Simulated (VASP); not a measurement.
# InF (zincblende type) (F-43m) in VASP: further runs, part 2 of 2

VASP 6.6.1. The steps go on from the part before.

## (4) Single point, PBEsol+D3(BJ)

Input file INCAR:

```
SYSTEM = InF
  ALGO = Normal
  EDIFF = 1E-6
  ENCUT = 520
  GGA = PS
  ISIF = 2
  ISMEAR = -1
  IVDW = 12
  LASPH = .True.
  LCHARG = .True.
  LELF = .True.
  LREAL = .False.
  LVHAR = .True.
  LWAVE = .False.
  NBANDS = 17
  NELM = 100
  PREC = Accurate
  SIGMA = 0.05
```

Input file KPOINTS:

```
k-points
0
Gamma
  13 13 13
  0 0 0
```

Input file POSCAR:

```
InF
1.0
    0.0000000000      3.0044857670      3.0044857670
    3.0044857670      0.0000000000      3.0044857670
    3.0044857670      3.0044857670      0.0000000000
In F
1 1
Direct
    0.0000000000      0.0000000000      0.0000000000
    0.2500000000      0.2500000000      0.2500000000
```

Potentials or basis: VASP PAW PBE potentials, release 64 (In_d, F).

Run with:

```
cat potpaw_PBE.64/In_d/POTCAR potpaw_PBE.64/F/POTCAR > POTCAR
mpirun -np 1 vasp_std > vasp.out
```

OUTCAR:

```text
SYSTEM = InF
   EDIFF = 1E-6
   ENCUT = 520
   GGA = PS
   ISIF = 2
   ISMEAR = -1
   IVDW = 12
   LASPH = .True.
   LREAL = .False.
   NELM = 100
   PREC = Accurate
 IVDW          = 12

 ion  position               nearest neighbor table
   1  0.000  0.000  0.000-   2 2.60   2 2.60   2 2.60   2 2.60
   2  0.250  0.250  0.250-   1 2.60   1 2.60   1 2.60   1 2.60

  LATTYP: Found a face centered cubic cell.
 ALAT       =     6.0089715340

  Lattice vectors:

 A1 = (   0.0000000000,   3.0044857670,   3.0044857670)
 A2 = (   3.0044857670,   0.0000000000,   3.0044857670)
 A3 = (   3.0044857670,   3.0044857670,   0.0000000000)

Analysis of symmetry for initial positions (statically):
=====================================================================
 Subroutine PRICEL returns:
 Original cell was already a primitive cell.

 Routine SETGRP: Setting up the symmetry group for a
 face centered cubic supercell.

 Subroutine GETGRP returns: Found 24 space group operations
 (whereof 24 operations were pure point group operations)
 out of a pool of 48 trial point group operations.

The static configuration has the point symmetry T_d .

Analysis of symmetry for dynamics (positions and initial velocities):
=====================================================================
 Subroutine PRICEL returns:
 Original cell was already a primitive cell.

 Routine SETGRP: Setting up the symmetry group for a
 face centered cubic supercell.

 Subroutine GETGRP returns: Found 24 space group operations
 (whereof 24 operations were pure point group operations)
 out of a pool of 48 trial point group operations.

The dynamic configuration has the point symmetry T_d .

 Subroutine INISYM returns: Found 24 space group operations
 (whereof 24 operations are pure point group operations),
 and found     1 'primitive' translations

----------------------------------------------------------------------------------------

                                     Primitive cell

  volume of cell :      54.2426

  direct lattice vectors                    reciprocal lattice vectors
     0.000000000  3.004485767  3.004485767    -0.166417829  0.166417829  0.166417829
     3.004485767  0.000000000  3.004485767     0.166417829 -0.166417829  0.166417829
     3.004485767  3.004485767  0.000000000     0.166417829  0.166417829 -0.166417829

  length of vectors
     4.248984520  4.248984520  4.248984520     0.288244136  0.288244136  0.288244136

  position of ions in fractional coordinates (direct lattice)
     0.000000000  0.000000000  0.000000000
     0.250000000  0.250000000  0.250000000

  ion indices of the primitive-cell ions
   primitive index   ion index
                 1           1
                 2           2

----------------------------------------------------------------------------------------

 KPOINTS: k-points

Automatic generation of k-mesh.
 Grid dimensions read from file:
 generate k-points for:   13   13   13

 Generating k-lattice:

  Cartesian coordinates                     Fractional coordinates (reciprocal lattice)
    -0.012801371  0.012801371  0.012801371     0.076923077  0.000000000  0.000000000
     0.012801371 -0.012801371  0.012801371     0.000000000  0.076923077  0.000000000
     0.012801371  0.012801371 -0.012801371     0.000000000  0.000000000  0.076923077

  Length of vectors
     0.022172626  0.022172626  0.022172626

  Shift w.r.t. Gamma in fractional coordinates (k-lattice)
     0.000000000  0.000000000  0.000000000

 Subroutine IBZKPT returns following result:
 ===========================================

 Found     84 irreducible k-points:

 Following reciprocal coordinates:
            Coordinates               Weight
  0.000000  0.000000  0.000000      1.000000
  0.076923  0.000000  0.000000      8.000000
  0.153846  0.000000  0.000000      8.000000
  0.230769  0.000000  0.000000      8.000000
  0.307692  0.000000  0.000000      8.000000
  0.384615  0.000000  0.000000      8.000000
[... 16 lines left out ...]
  0.384615  0.153846  0.000000     24.000000
  0.461538  0.153846  0.000000     24.000000
 [... further k-points ...]
   k-points           NKPTS =     84   k-points in BZ     NKDIM =     84   number of bands    NBANDS=     17
   number of dos      NEDOS =    301   number of ions     NIONS =      2
   total plane-waves  NPLWV =  32768
   dimension x,y,z NGX =    32 NGY =   32 NGZ =   32
   dimension x,y,z NGXF=    64 NGYF=   64 NGZF=   64
   ions per type =               1   1
   NGX,Y,Z   is equivalent  to a cutoff of  12.52, 12.52, 12.52 a.u.
   NGXF,Y,Z  is equivalent  to a cutoff of  25.04, 25.04, 25.04 a.u.
 SYSTEM =  InF
   PREC   = accura    normal or accurate (medium, high low for compatibility)
   ISTART =      0    job   : 0-new  1-cont  2-samecut
   ICHARG =      2    charge: 1-file 2-atom 10-const
   ISPIN  =      1    spin polarized calculation?
   LNONCOLLINEAR =      F non collinear calculations
   LSORBIT =      F    spin-orbit coupling
   LASPH  =      T    aspherical Exc in radial PAW
   ENCUT  =  520.0 eV  38.22 Ry    6.18 a.u.   7.90  7.90  7.90*2*pi/ulx,y,z
   NELM   =    100;   NELMIN=  2; NELMDL= -5     # of ELM steps
   EDIFF  = 0.1E-05   stopping-criterion for ELM
   LREAL  =      F    real-space projection
   EDIFFG = 0.1E-04   stopping-criterion for IOM
   NSW    =      0    number of steps for IOM
   IBRION =     -1    ionic relax: 0-MD 1-quasi-New 2-CG
   NFREE  =      0    steps in history (QN), initial steepest desc. (CG)
   ISIF   =      2    stress and relaxation
   ISYM   =      2    0-nonsym 1-usesym 2-fastsym
   POTIM  = 0.5000    time-step for ionic-motion
   TEBEG  =    0.0;   TEEND  =   0.0 temperature during run
   PSTRESS=    0.0 pullay stress
   NELECT =      20.0000    total number of electrons
   NUPDOWN=      -1.0000    fix difference up-down
   EMIN   =  10.00;   EMAX   =-10.00  energy-range for DOS
   EFERMI =   0.00;   METHOD = LEGACY
   ISMEAR =    -1;   SIGMA  =   0.05  broadening in eV -4-tet -1-fermi 0-gaus
   EFERMI_NEDOS =   21; number of points for ismear=-14 and -15
   IALGO  =     38    algorithm
   IMIX   =      4    mixing-type and parameters
     AMIX     =   0.40;   BMIX     =  1.00
     AMIX_MAG =   1.60;   BMIX_MAG =  1.00
  volume/ion in A,a.u.               =      27.12       183.02
  Fermi-wavevector in a.u.,A,eV,Ry     =   1.173919  2.218385 18.749986  1.378085
  Thomas-Fermi vector in A             =   2.310324
   LORBIT       =      0    0 simple, 1 ext, 2 COOP (PROOUT), +10 PAW based schemes
   GGA     = PS    functional components
   LHFCALC =     F    Hartree Fock is set to
   AEXX    =    0.0000 exact exchange contribution
   IVDW    =    12    specifies the selected vdW correction
   LEPSILON=     F    determine dielectric tensor
   LRPA    =     F    only Hartree local field effects (RPA)
 non-spin polarized calculation
  energy-cutoff  :      520.00
  volume of cell :       54.24
 maximum number of plane-waves:      1476
   NGX = 15   NGY = 15   NGZ = 15

 number of electron      20.0000009 magnetization

 Free energy of the ion-electron system (eV)
  ---------------------------------------------------
  ext. energy  EPLUGINS =         0.00000000
  ---------------------------------------------------
  free energy    TOTEN  =        -7.75318852 eV

  energy without entropy =       -7.75318852  energy(sigma->0) =       -7.75318852

 E-fermi :   2.4201     XC(G=0):  -8.0726

 val. band max:        1.4514975140   @ k =  -0.4615   0.4615   0.0000
 cond. band min:       3.3009520066   @ k =  -0.4615   0.4615   0.0000
 fundamental gap:      1.8494544926
 Fermi energy:         2.4201167889

 k-point     1 :       0.0000    0.0000    0.0000
  band No.  band energies     occupation
      1     -20.3115      2.00000
      2     -11.7631      2.00000
      3     -11.7631      2.00000
      4     -11.7631      2.00000
      5     -11.7225      2.00000
      6     -11.7225      2.00000
[... 9 lines left out ...]
     16      13.4505      0.00000
     17      13.4505      0.00000
[... 441 lines left out ...]
 k-point    24 :       0.4615    0.1538    0.0000
  band No.  band energies     occupation
      1     -20.2894      2.00000
      2     -11.7499      2.00000
      3     -11.7415      2.00000
      4     -11.7182      2.00000
      5     -11.7041      2.00000
      6     -11.6852      2.00000
[... 9 lines left out ...]
     16      13.5198      0.00000
     17      14.7577      0.00000

 [... further k-points ...]

------------------------ aborting loop because EDIFF is reached ----------------------------------------

 Edisp (eV)   -0.28699

 E8    (eV) :    -0.1962

  FORCE on cell =-STRESS in cart. coord.  units (eV):
  Direction    XX          YY          ZZ          XY          YZ          ZX
  --------------------------------------------------------------------------------------
  -------------------------------------------------------------------------------------
  Total      -0.27740    -0.27740    -0.27740    -0.00000     0.00000    -0.00000
  in kB      -8.19375    -8.19375    -8.19375    -0.00000     0.00000    -0.00000
  external pressure =       -8.19 kB  Pullay stress =        0.00 kB

 VOLUME and BASIS-vectors are now :
 -----------------------------------------------------------------------------
  energy-cutoff  :      520.00
  volume of cell :       54.24
      direct lattice vectors                 reciprocal lattice vectors
     0.000000000  3.004485767  3.004485767    -0.166417829  0.166417829  0.166417829
     3.004485767  0.000000000  3.004485767     0.166417829 -0.166417829  0.166417829
     3.004485767  3.004485767  0.000000000     0.166417829  0.166417829 -0.166417829

 POSITION                                       TOTAL-FORCE (eV/Angst)
 -----------------------------------------------------------------------------------
      0.00000      0.00000      0.00000        -0.000000     -0.000000     -0.000000
      1.50224      1.50224      1.50224         0.000000      0.000000      0.000000
 -----------------------------------------------------------------------------------
    total drift:                               -0.000000     -0.000000     -0.000000

  FREE ENERGIE OF THE ION-ELECTRON SYSTEM (eV)
  ---------------------------------------------------
  free  energy   TOTEN  =        -8.0401764287 eV

  energy  without entropy=       -8.0401764280  energy(sigma->0) =       -8.04017643
```

Run time: 27 s. Hardware: 1 thread of Intel Xeon 6975P-C (Granite Rapids), shared host; peak memory 0.23 GiB.

Results:

| Quantity | Value |
| --- | --- |
| Free energy | -8.0402 eV |
| Pressure | -0.8 GPa |
| Band gap on the k mesh | 1.85 eV |
| Dispersion energy per atom | -0.143 eV |

Levels at points of the mesh, in eV from the valence-band top:
```
           k point  band 7  band 8  band 9  band 10  band 11  band 12  band 13  band 14
(0.00, 0.00, 0.00)   -3.83   -3.36   -3.36    -3.36     6.37     6.37     6.37     9.51
```

Caveat: the PAW data sets were made with another functional, which shifts forces and pressure a little; spin-orbit coupling is left out, which moves the levels of the heavy elements; an odd mesh through Γ misses points on the zone boundary, where band edges can lie.

## (5) The runs side by side

```tsv
level	gap on the mesh (eV)	pressure (GPa)
PBEsol	1.85	-2.0
PBE	1.92	-0.1
PBEsol+D3(BJ)	1.85	-0.8
```

Alike in all rows: task single point; potentials or basis VASP PAW PBE potentials, release 64 (In_d, F); no spin polarisation; cell as given; k mesh 13 × 13 × 13; cutoff (eV) 520; smearing fermi-dirac 0.05 eV.

On the cell as given the gap runs from 1.85 eV (PBEsol) to 1.92 eV (PBE). The pressure there spans -2.0 GPa (PBEsol) to -0.1 GPa (PBE); a positive pressure means that this level wants a larger cell, a negative one a smaller.

Caveats: spin-orbit coupling is left out, which moves the levels of the heavy elements; an odd mesh through Γ misses points on the zone boundary, where band edges can lie; the PAW data sets were made with another functional, which shifts forces and pressure a little (at least some runs).

Absolute energies hang on the potentials; compare differences alone.
